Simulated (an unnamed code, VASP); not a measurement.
**AlRu in VASP and in the unnamed code**

POSCAR

```
AlRu
1.0
    2.9916000000      0.0000000000      0.0000000000
    0.0000000000      2.9916000000      0.0000000000
    0.0000000000      0.0000000000      2.9916000000
Al Ru
1 1
Direct
   -0.0709092239     -0.0709092239      0.0000000000
    0.5000000000      0.5000000000      0.5000000000
```

INCAR.step1

```
SYSTEM = AlRu
ALGO     = Normal         ! electronic algorithm
EDIFF    = 1E-4           ! SCF threshold, eV
ENCUT    = 520            ! plane-wave cutoff, eV
GGA      = PE             ! functional
ISMEAR   = 0              ! smearing method
LASPH    = .TRUE.         ! aspherical terms in the spheres
LCHARG   = .FALSE.        ! write CHGCAR
LREAL    = .FALSE.        ! projectors in reciprocal space
LWAVE    = .TRUE.         ! write WAVECAR
NBANDS   = 16             ! bands
NELM     = 80             ! most SCF steps
PREC     = Accurate       ! precision mode
SIGMA    = 0.15           ! smearing width, eV
```

File INCAR.step2:

```
SYSTEM = AlRu
ALGO     = Normal         ! electronic algorithm
EDIFF    = 1E-7           ! SCF threshold, eV
ENCUT    = 520            ! plane-wave cutoff, eV
ISIF     = 2              ! what is computed and relaxed
ISMEAR   = 0              ! smearing method
ISTART   = 1            
LASPH    = .TRUE.         ! aspherical terms in the spheres
LCHARG   = .FALSE.        ! write CHGCAR
LMIXTAU  = .TRUE.       
LREAL    = .FALSE.        ! projectors in reciprocal space
LWAVE    = .FALSE.        ! write WAVECAR
METAGGA  = R2SCAN         ! meta-GGA
NBANDS   = 16             ! bands
NELM     = 80             ! most SCF steps
PREC     = Accurate       ! precision mode
SIGMA    = 0.15           ! smearing width, eV
```

Contents of KPOINTS:

```
k-points
0
G
  16 16 16
  0 0 0
```

Input for the unnamed code:

```yaml
crystal:
  lattice:
    - [2.9916, 0.0, 0.0]
    - [0.0, 2.9916, 0.0]
    - [0.0, 0.0, 2.9916]
  atoms:
    - { symbol: Al, position: [-0.0709092239, -0.0709092239, 0.0] }
    - { symbol: Ru, position: [0.5, 0.5, 0.5] }
basis:
  ecutwfc: 500
kpoints:
  mp_grid: { grid: [16, 16, 16] }
hamiltonian:
  xc: r2scan
scf:
  occupations: { method: gaussian, width: 0.15 }
output:
  forces: true
  stress: true
  eigenvalues: true
```

Alike in both runs: task single point; functional r2SCAN; k mesh 16 × 16 × 16; occupations gaussian, width 0.15 eV; no spin polarisation.

```csv
,VASP,unnamed code
version,VASP 6.6.1,unnamed code
potentials or method,"VASP PAW PBE potentials, release 64 (Al, Ru_pv)","scalar-relativistic, plane waves, PAW"
plane-wave cutoff (eV),520,500
valence electrons in the cell,17,19
```

|  | VASP | unnamed code | unnamed code less VASP |
| --- | --- | --- | --- |
| gap on the k mesh at the Fermi level (eV) | none | none | - |
| pressure (GPa) | 5.3 | 5.1 | -0.21 |
| traceless stress, the component that is largest in VASP (GPa) | 6.81 | 6.72 | -0.092 |
| rms of the force components (eV/Å) | 1.538 | 1.519 | -0.0182 |

VASP's potentials were made for PBE, not for r2SCAN. Atom by atom the forces differ by 0.018 eV/Å (rms over components). A gap of «none» marks a metal or a gap that the smearing closes. VASP's potentials hold 17 valence electrons a cell and the unnamed code's 19, so a difference there can come from the potentials and not from the codes.

Run times:

|  | VASP | unnamed code |
| --- | --- | --- |
| wall time | not given | 40 s |
| run on | 1 core | 1 thread |
| processor | Intel Xeon 6975P-C (Granite Rapids) | Arm Neoverse V2 |
| launch command | `mpirun -np 1 vasp_std > vasp.out` | `dft run input.yaml --threads 1 --pin off --max-ram 2560MiB --backend cpu --events-out ev --progress --plain --runs-dir out` |

Each time is that of a single run on a host shared with other jobs, which can slow it. A time includes anything else that the run computed. The unnamed code was a development build. These times show the scale of the cost.
